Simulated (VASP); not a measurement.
A run of VASP 6.6.1 is set up as follows.

The input INCAR:

```
SYSTEM = SnS2
ALGO = Normal
EDIFF = 1E-6
ENCUT = 500
GGA = PE
GGA_COMPAT = .False.
ISIF = 2
ISMEAR = 0
IVDW = 12
LASPH = .True.
LCHARG = .False.
LREAL = .False.
LWAVE = .False.
NBANDS = 20
NELM = 120
PREC = Accurate
SIGMA = 0.02
```

Contents of KPOINTS:

```
k-points
0
Gamma
  9 9 6
  0 0 0
```

The input POSCAR:

```
SnS2
1.0
    3.6686266260      0.0000000000      0.0000000000
   -1.8343133130      3.1771238551      0.0000000000
    0.0000000000      0.0000000000      5.8096313440
Sn S
1 2
Direct
    0.0000000000      0.0000000000      0.0000000000
    0.3333333333      0.6666666667      0.2544694052
    0.6666666667      0.3333333333      0.7455305948
```

Potentials or basis: VASP PAW PBE potentials, release 64 (Sn_d, S).

Command:

```bash
$ cat potpaw_PBE.64/Sn_d/POTCAR potpaw_PBE.64/S/POTCAR > POTCAR
$ mpirun -np 1 vasp_std > vasp.out
```

What does it give for the largest force?

0.005 eV/Å.

Predict the dispersion energy per atom.

-0.328 eV.

Estimate the pressure.

-0.1 GPa.

Forces in eV/Å, atoms in the order of the input:
```
Sn   0.000  0.000  0.000
S    0.000  0.000 -0.005
S    0.000  0.000  0.005
```

The PBE+D3(BJ) single point behind this (3 atoms in its input) took 48 s on one MPI rank of AMD EPYC 7R13 (Zen 3). The host was shared with other jobs, which can slow a run.
